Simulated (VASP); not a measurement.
Input of a VASP 6.6.1 run:

File INCAR:

```
SYSTEM = W3S
PREC = Accurate
ENCUT = 520
EDIFF = 1E-7
ISMEAR = 0
SIGMA = 0.1
LREAL = .False.
LASPH = .True.
NELM = 80
ALGO = Fast
ISIF = 2
LWAVE = .False.
LCHARG = .False.
LDIPOL = .True.
IDIPOL = 3
DIPOL = 0.5 0.5 0.367
GGA = PE
IBRION = 2
NSW = 36
EDIFFG = -0.025
```

File KPOINTS:

```
regular mesh
0
Gamma
  9 9 1
  0 0 0
```

The input POSCAR:

```
W3S
1.0
    2.8547213223      0.0000000000      0.0000000000
   -1.4273606611      2.4722611858      0.0000000000
    0.0000000000      0.0000000000     20.1973423488
W S
3 1
Selective dynamics
Direct
    0.6666666667      0.3333333333      0.1980458583  F F F
    0.3333333333      0.6666666667      0.3143385345  F F F
    0.0000000000      0.0000000000      0.4306181575  F F F
    0.1666666667      0.6666666667      0.5256609571  F F T
```

Potentials or basis: VASP PAW PBE potentials, release 64 (W_sv, S).

Launch:

```console
$ cat potpaw_PBE.64/W_sv/POTCAR potpaw_PBE.64/S/POTCAR > POTCAR
$ mpirun -np 1 vasp_std > vasp.out
```

(1) What does it give for the energy gained by relaxing?

(2) Predict the band gap on the k mesh.

## Answers

(1) 9.1 meV/atom.

(2) zero (bands 24 and 25 overlap by 0.63 eV).

Caveat: spin-orbit coupling is left out, which moves the levels of the heavy elements.

Time and hardware: the PBE relaxation behind this (4 atoms in its input) took 17 min (wall time) on one MPI rank of virtual AMD Turin. The host was shared with other jobs.
